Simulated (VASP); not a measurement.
Wanted: the native input for a VASP 6.6.1 run.

```
Task                   : single point
Functional             : PBE
Dispersion             : D3(BJ)
Potentials or basis    : VASP PAW PBE potentials, release 64 (In_d, P)
Cutoff                 : 400 eV
k mesh                 : 9 × 9 × 1
Occupations            : gaussian, width 0.02 eV
Spin                   : no spin polarisation
Dipole correction      : yes
Further INCAR settings : ALGO = Normal; EDIFF = 1e-06; NBANDS = 16; NELMDL = -8
```

The structure of InP lies in POSCAR:

```
InP
1.0
    4.3450000000      0.0000000000      0.0000000000
   -2.1725000000      3.7628803794      0.0000000000
    0.0000000000      0.0000000000     28.0000000000
In P
1 1
Direct
    0.3333333333      0.6666666667      0.5153035714
    0.6666666667      0.3333333333      0.4846964286
```

One way to write it, as run:

INCAR

```
SYSTEM = InP
ALGO = Normal
DIPOL = 0.5 0.5 0.500
EDIFF = 1E-6
ENCUT = 400
GGA = PE
GGA_COMPAT = .FALSE.
IDIPOL = 3
ISIF = 2
ISMEAR = 0
IVDW = 12
LASPH = .TRUE.
LCHARG = .TRUE.
LDIPOL = .TRUE.
LELF = .TRUE.
LREAL = .FALSE.
LVACPOTAV = .TRUE.
LVHAR = .TRUE.
LWAVE = .FALSE.
NBANDS = 16
NELM = 120
NELMDL = -8
PREC = Accurate
SIGMA = 0.02
```

KPOINTS

```
k-points
0
G
  9 9 1
  0 0 0
```

Potentials or basis: VASP PAW PBE potentials, release 64 (In_d, P).

Run with:

```bash
$ cat potpaw_PBE.64/In_d/POTCAR potpaw_PBE.64/P/POTCAR > POTCAR
$ mpirun -np 1 vasp_std > vasp.out
```

It gave:

```yaml
Largest_force: 1.099 eV/Å
Band_gap_on_the_k_mesh: 1.11 eV
Dispersion_energy_per_atom: -0.119 eV
```

Caveat: spin-orbit coupling is left out, which moves the levels of the heavy elements.

Wall time 2.6 min on 1 thread of Intel Xeon 8481C (shared host), peak memory 0.4 GiB.
